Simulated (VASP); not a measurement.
# Tm3BF (P4/mmm) in VASP: a series of runs

The runs below take Tm3BF through single point, with PBE.

Program: VASP 6.6.1. These are calculated values, not measurements. Logs are shortened: lines on timing, memory, paths and dates and some standing lists are left out, and cuts for length are marked.

### Step 1. The cell of the first run

Symmetry: P4/mmm, No. 123, tetragonal system. Conventional cell: a = 5.369 Å, b = 5.369 Å, c = 3.288 Å, α = 90.00°, β = 90.00°, γ = 90.00°. Within 3.5 Å of Tm (site symmetry mmm) lie 4 Tm at 2.68 to 3.29 Å and 4 B at 3.15 Å and 4 F at 3.15 Å. Within 2.2 Å of Tm (site symmetry 4/mmm) lie 2 F at 1.64 Å. B (site symmetry 4/mmm) has 16 Tm at 3.15 to 4.14 Å and 2 B at 3.29 Å and 4 F at 3.80 Å within 4.2 Å. Within 2.2 Å of F (site symmetry 4/mmm) lie 2 Tm at 1.64 Å.

The cell was built from a structure type or drawn by symmetry, and may not be a known phase.

### Step 2. Single point, PBE

The input, INCAR:

```
  PREC = Accurate
  ENCUT = 600
  EDIFF = 1E-6
  ISMEAR = 0
  SIGMA = 0.1
  LREAL = False
  LASPH = True
  NELM = 200
  ALGO = Normal
  ISIF = 2
  LWAVE = False
  LCHARG = False
  GGA = PE
  NBANDS = 26
  GGA_COMPAT = False
  LMAXMIX = 6
```

The input, KPOINTS:

```
Automatic mesh
0
Gamma
  4 4 6
```

The input, POSCAR:

```
Tm3BF
1.0
    5.3685622500      0.0000000000      0.0000000000
    0.0000000000      5.3685622500      0.0000000000
    0.0000000000      0.0000000000      3.2875050000
Tm B F
3 1 1
Direct
    0.0000000000      0.5000000000      0.0000000000
    0.5000000000      0.0000000000      0.0000000000
    0.0000000000      0.0000000000      0.0000000000
    0.5000000000      0.5000000000      0.5000000000
    0.0000000000      0.0000000000      0.5000000000
```

Potentials or basis: VASP PAW PBE potentials, release 64 (Tm_3, B, F), 4f in core.

Started as:

```
> cat potpaw_PBE.64/Tm_3/POTCAR potpaw_PBE.64/B/POTCAR potpaw_PBE.64/F/POTCAR > POTCAR
> mpirun -np 1 vasp_std > vasp.out
```

OUTCAR:

```text
PREC = Accurate
   ENCUT = 600
   EDIFF = 1E-6
   ISMEAR = 0
   LREAL = False
   LASPH = True
   NELM = 200
   ISIF = 2
   GGA = PE

 ion  position               nearest neighbor table
   1  0.000  0.500  0.000-   3 2.68   3 2.68   2 3.80   2 3.80   2 3.80   2 3.80
   2  0.500  0.000  0.000-   3 2.68   3 2.68   1 3.80   1 3.80   1 3.80   1 3.80
   3  0.000  0.000  0.000-   5 1.64   5 1.64   1 2.68   2 2.68   1 2.68   2 2.68
   4  0.500  0.500  0.500-
   5  0.000  0.000  0.500-   3 1.64   3 1.64

  LATTYP: Found a simple tetragonal cell.
 ALAT       =     5.3685622500
 C/A-ratio  =     0.6123622763

  Lattice vectors:

 A1 = (   5.3685622500,   0.0000000000,   0.0000000000)
 A2 = (   0.0000000000,   5.3685622500,   0.0000000000)
 A3 = (   0.0000000000,   0.0000000000,   3.2875050000)

Analysis of symmetry for initial positions (statically):
=====================================================================
 Subroutine PRICEL returns:
 Original cell was already a primitive cell.

 Routine SETGRP: Setting up the symmetry group for a
 simple tetragonal supercell.

 Subroutine GETGRP returns: Found 16 space group operations
 (whereof 16 operations were pure point group operations)
 out of a pool of 16 trial point group operations.

The static configuration has the point symmetry D_4h.

Analysis of symmetry for dynamics (positions and initial velocities):
=====================================================================
 Subroutine PRICEL returns:
 Original cell was already a primitive cell.

 Routine SETGRP: Setting up the symmetry group for a
 simple tetragonal supercell.

 Subroutine GETGRP returns: Found 16 space group operations
 (whereof 16 operations were pure point group operations)
 out of a pool of 16 trial point group operations.

The dynamic configuration has the point symmetry D_4h.

 Subroutine INISYM returns: Found 16 space group operations
 (whereof 16 operations are pure point group operations),
 and found     1 'primitive' translations

----------------------------------------------------------------------------------------

                                     Primitive cell

  volume of cell :      94.7507

  direct lattice vectors                    reciprocal lattice vectors
     5.368562250  0.000000000  0.000000000     0.186269611  0.000000000  0.000000000
     0.000000000  5.368562250  0.000000000     0.000000000  0.186269611  0.000000000
     0.000000000  0.000000000  3.287505000     0.000000000  0.000000000  0.304182047

[... 90 lines left out ...]
   EDIFFG = 0.1E-04   stopping-criterion for IOM
   NSW    =      0    number of steps for IOM
   IBRION =     -1    ionic relax: 0-MD 1-quasi-New 2-CG
   NFREE  =      0    steps in history (QN), initial steepest desc. (CG)
   ISIF   =      2    stress and relaxation
   ISYM   =      2    0-nonsym 1-usesym 2-fastsym
   POTIM  = 0.5000    time-step for ionic-motion
   TEBEG  =    0.0;   TEEND  =   0.0 temperature during run
   PSTRESS=    0.0 pullay stress
   NELECT =      37.0000    total number of electrons
   NUPDOWN=      -1.0000    fix difference up-down
   EMIN   =  10.00;   EMAX   =-10.00  energy-range for DOS
   EFERMI =   0.00;   METHOD = LEGACY
   ISMEAR =     0;   SIGMA  =   0.10  broadening in eV -4-tet -1-fermi 0-gaus
   EFERMI_NEDOS =   21; number of points for ismear=-14 and -15
   IALGO  =     38    algorithm
   IMIX   =      4    mixing-type and parameters
     AMIX     =   0.40;   BMIX     =  1.00
     AMIX_MAG =   1.60;   BMIX_MAG =  1.00
  volume/ion in A,a.u.               =      18.95       127.88
  Fermi-wavevector in a.u.,A,eV,Ry     =   1.196597  2.261241 19.481428  1.431845
  Thomas-Fermi vector in A             =   2.332533
   LORBIT       =      0    0 simple, 1 ext, 2 COOP (PROOUT), +10 PAW based schemes
   GGA     = PE    functional components
   LHFCALC =     F    Hartree Fock is set to
   AEXX    =    0.0000 exact exchange contribution
   IVDW    =     0    specifies the selected vdW correction
   LEPSILON=     F    determine dielectric tensor
   LRPA    =     F    only Hartree local field effects (RPA)
 non-spin polarized calculation
 Gauss-broadening in eV      SIGMA  =   0.10
  energy-cutoff  :      600.00
  volume of cell :       94.75
 maximum number of plane-waves:      3181
 NGX is ok and might be reduce to    48
   NGX = 21   NGY = 21   NGZ = 13

 number of electron      37.0000003 magnetization

 Free energy of the ion-electron system (eV)
  ---------------------------------------------------
  ext. energy  EPLUGINS =         0.00000000
  ---------------------------------------------------
  free energy    TOTEN  =       -11.50792403 eV

  energy without entropy =      -11.48890633  energy(sigma->0) =      -11.49841518

 E-fermi :   3.7745     XC(G=0): -10.4673

 val. band max:        3.7570606197   @ k =   0.5000   0.0000   0.1667
 cond. band min:       3.7818817014   @ k =   0.2500   0.2500   0.1667
 fundamental gap:      0.0248210816
 Fermi energy:         3.7744504304

 k-point     1 :       0.0000    0.0000    0.0000
  band No.  band energies     occupation
      1     -25.5721      2.00000
      2     -23.8639      2.00000
      3     -22.9523      2.00000
      4     -22.9523      2.00000
      5     -21.5539      2.00000
      6     -21.5508      2.00000
[... 685 lines left out ...]
     25       6.8596      0.00000
     26       7.2770      0.00000

------------------------ aborting loop because EDIFF is reached ----------------------------------------

  FORCE on cell =-STRESS in cart. coord.  units (eV):
  Direction    XX          YY          ZZ          XY          YZ          ZX
  --------------------------------------------------------------------------------------
  -------------------------------------------------------------------------------------
  Total        8.2496669      8.2496669     90.7083051      0.0000000     -0.0000000      0.0000000
  in kB      139.4969092    139.4969092   1533.8229310      0.0000000     -0.0000000      0.0000000
  external PRESSURE =     604.2722498 kB  Pullay stress =       0.0000000 kB

 VOLUME and BASIS-vectors are now :
 -----------------------------------------------------------------------------
  energy-cutoff  :      600.00
  volume of cell :       94.75
      direct lattice vectors                 reciprocal lattice vectors
     5.368562250  0.000000000  0.000000000     0.186269611  0.000000000  0.000000000
     0.000000000  5.368562250  0.000000000     0.000000000  0.186269611  0.000000000
     0.000000000  0.000000000  3.287505000     0.000000000  0.000000000  0.304182047

 POSITION                                       TOTAL-FORCE (eV/Angst)
 -----------------------------------------------------------------------------------
      0.00000      2.68428      0.00000         0.000000      0.000000      0.000000
      2.68428      0.00000      0.00000         0.000000      0.000000      0.000000
      0.00000      0.00000      0.00000         0.000000      0.000000      0.000000
      2.68428      2.68428      1.64375         0.000000      0.000000      0.000000
      0.00000      0.00000      1.64375         0.000000      0.000000      0.000000
 -----------------------------------------------------------------------------------
    total drift:                                0.000000      0.000000      0.000000

  FREE ENERGIE OF THE ION-ELECTRON SYSTEM (eV)
  ---------------------------------------------------
  free  energy   TOTEN  =       -11.5079240315 eV

  energy  without entropy=      -11.4889063290  energy(sigma->0) =      -11.49841518
```

OSZICAR:

```text
N       E                     dE             d eps       ncg     rms          rms(c)
DAV:   1     0.389945918177E+03    0.38995E+03   -0.16817E+04  1280   0.152E+03
DAV:   2     0.574913834543E+02   -0.33245E+03   -0.32317E+03  1376   0.537E+02
DAV:   3    -0.790508104767E+01   -0.65396E+02   -0.63186E+02  2144   0.153E+02
DAV:   4    -0.131700052304E+02   -0.52649E+01   -0.49894E+01  2150   0.402E+01
DAV:   5    -0.133096460922E+02   -0.13964E+00   -0.13913E+00  2064   0.629E+00    0.906E+01
DAV:   6    -0.114585999442E+02    0.18510E+01   -0.64817E+00  1964   0.184E+01    0.555E+01
DAV:   7    -0.115813940436E+02   -0.12279E+00   -0.16339E+00  2136   0.904E+00    0.299E+00
DAV:   8    -0.115086068262E+02    0.72787E-01   -0.45658E-01  1934   0.395E+00    0.609E-01
DAV:   9    -0.115078704741E+02    0.73635E-03   -0.26465E-02  1920   0.115E+00    0.332E-01
DAV:  10    -0.115079186548E+02   -0.48181E-04   -0.20738E-03  1688   0.292E-01    0.210E-01
DAV:  11    -0.115079247195E+02   -0.60647E-05   -0.22957E-04  2112   0.114E-01    0.591E-02
DAV:  12    -0.115079242570E+02    0.46253E-06   -0.22119E-05  1992   0.329E-02    0.107E-02
DAV:  13    -0.115079240315E+02    0.22547E-06   -0.26150E-06  1416   0.173E-02
   1 F= -.11507924E+02 E0= -.11498415E+02  d E =-.190177E-01
```

Run time: 31 s. Hardware: 1 thread of Intel Xeon 6975P-C (Granite Rapids), shared host; peak memory 0.27 GiB.

What came out:

```yaml
Free_energy: -11.5079 eV
Pressure: 60.4 GPa
Band_gap_on_the_k_mesh: zero (an odd number of electrons rules out a gap without spin polarisation)
```

Stress tensor (GPa, compression positive):
```
 13.95   0.00   0.00
  0.00  13.95   0.00
  0.00   0.00 153.38
```

Caveat: the cell stands under pressure; spin-orbit coupling is left out, which moves the levels of the heavy elements; the 4f electrons are frozen in the core, so they carry no moment and show no levels; an odd number of electrons without spin polarisation forces a metal; a magnetic or distorted state may lie lower; the run has no spin polarisation. Spin polarisation is off, so any magnetic state and its effect on volume and gap are missing.

### Step 3. Single point, PBE

This run uses another cell than the first one, of 27.81 Å³/atom.

The input, INCAR:

```
SYSTEM = Tm3BF
PREC     = Accurate       ! precision mode
ENCUT    = 600            ! plane-wave cutoff, eV
EDIFF    = 1E-6           ! SCF threshold, eV
ISMEAR   = 0              ! smearing method
SIGMA    = 0.1            ! smearing width, eV
LREAL    = .FALSE.        ! projectors in reciprocal space
LASPH    = .TRUE.         ! aspherical terms in the spheres
NELM     = 200            ! most SCF steps
ALGO     = Normal         ! electronic algorithm
ISIF     = 2              ! what is computed and relaxed
LWAVE    = .FALSE.        ! write WAVECAR
LCHARG   = .TRUE.         ! write CHGCAR
GGA      = PE             ! functional
LELF     = .TRUE.         ! ELF
LVHAR    = .TRUE.       
NBANDS   = 26             ! bands
GGA_COMPAT= .FALSE.      
LMAXMIX  = 6              ! l up to which the mixer works
```

The input, KPOINTS:

```
regular mesh
0
G
  4 4 6
  0 0 0
```

Edit POSCAR of step 2 so:

```diff
@@ -2,5 +2,5 @@
 1.0
-    5.3685622500      0.0000000000      0.0000000000
-    0.0000000000      5.3685622500      0.0000000000
-    0.0000000000      0.0000000000      3.2875050000
+    5.8755078583      0.0000000000      0.0000000000
+    0.0000000000      5.8755078583      0.0000000000
+    0.0000000000      0.0000000000      4.0278129018
 Tm B F
```

Potentials or basis: VASP PAW PBE potentials, release 64 (Tm_3, B, F), 4f in core.

Started as:

```
> cat potpaw_PBE.64/Tm_3/POTCAR potpaw_PBE.64/B/POTCAR potpaw_PBE.64/F/POTCAR > POTCAR
> mpirun -np 1 vasp_std > vasp.out
```

Wall time 37 s (1 thread of Intel Xeon 6975P-C (Granite Rapids), shared host); peak memory 0.31 GiB.

Results (log left out):

```yaml
Free_energy: -19.4710 eV
Pressure: 0.6 GPa
Band_gap_on_the_k_mesh: zero (an odd number of electrons rules out a gap without spin polarisation)
```

Stress tensor (GPa, compression positive):
```
0.23 0.00 0.00
0.00 0.23 0.00
0.00 0.00 1.47
```

Levels at points of the mesh, in eV from the Fermi level:
| k point | band 14 | band 15 | band 16 | band 17 | band 18 | band 19 | band 20 | band 21 | band 22 | band 23 |
| --- | --- | --- | --- | --- | --- | --- | --- | --- | --- | --- |
| (0.00, 0.00, 0.00) | -5.88 | -2.78 | -1.42 | -1.28 | -0.18 | -0.18 | 0.04 | 0.07 | 0.76 | 0.76 |
| (0.50, 0.00, 0.00) | -5.36 | -3.38 | -1.24 | -0.63 | -0.57 | 0.79 | 0.85 | 0.86 | 1.17 | 1.18 |
| (0.50, 0.50, 0.00) | -5.15 | -2.39 | -2.39 | -0.70 | 0.70 | 0.70 | 0.94 | 1.16 | 1.57 | 1.57 |
| (0.00, 0.00, 0.50) | -4.62 | -3.21 | -0.91 | -0.91 | -0.77 | -0.67 | -0.67 | 1.18 | 1.18 | 1.67 |
| (0.50, 0.00, 0.50) | -4.63 | -2.08 | -1.58 | -0.70 | -0.42 | -0.22 | 0.59 | 1.17 | 1.35 | 1.40 |
| (0.50, 0.50, 0.50) | -4.72 | -0.91 | -0.37 | -0.37 | -0.12 | -0.08 | -0.08 | 0.39 | 1.74 | 2.17 |

Caveat: spin-orbit coupling is left out, which moves the levels of the heavy elements; the 4f electrons are frozen in the core, so they carry no moment and show no levels; an odd number of electrons without spin polarisation forces a metal; a magnetic or distorted state may lie lower; the run has no spin polarisation. Spin polarisation is off, so any magnetic state and its effect on volume and gap are missing.
